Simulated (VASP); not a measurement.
A run of VASP 6.6.1 is set up as follows.

File INCAR:

```
SYSTEM = TiCo3
ALGO = Fast ; EDIFF = 1E-6
ENCUT = 520 ; GGA = PS
ISIF = 2 ; ISMEAR = 0
LASPH = .TRUE. ; LCHARG = .FALSE.
LREAL = .FALSE. ; LWAVE = .FALSE.
NBANDS = 28 ; NELM = 60
PREC = Accurate ; SIGMA = 0.15
```

Contents of KPOINTS:

```
k-points
0
G
  12 12 12
  0 0 0
```

The input POSCAR:

```
TiCo3
1.0
    3.6693350640      0.0000000000      0.0000000000
    0.0000000000      3.6693350640      0.0000000000
    0.0000000000      0.0000000000      3.6693350640
Ti Co
1 3
Direct
    0.0000000000      0.0000000000      0.0000000000
    0.0000000000      0.5000000000      0.5000000000
    0.5000000000      0.0000000000      0.5000000000
    0.5000000000      0.5000000000      0.0000000000
```

Potentials or basis: VASP PAW PBE potentials, release 64 (Ti_sv, Co).

Launch:

```bash
$ cat potpaw_PBE.64/Ti_sv/POTCAR potpaw_PBE.64/Co/POTCAR > POTCAR
$ mpirun -np 1 vasp_std > vasp.out
```

(1) Predict the band gap on the k mesh.

(2) What does it give for the pressure?

Results:

(1) zero (an odd number of electrons rules out a gap without spin polarisation).

(2) -22.2 GPa.

Caveat: the cell stands under tension; the PAW data sets were made with another functional, which shifts forces and pressure a little; the run has no spin polarisation.

Time and hardware: the PBEsol single point behind this (4 atoms in its input) took 3.1 min of wall time on one MPI rank of Intel Xeon Platinum 8259CL (Skylake/Cascade Lake). The host was shared, so the time is rough.
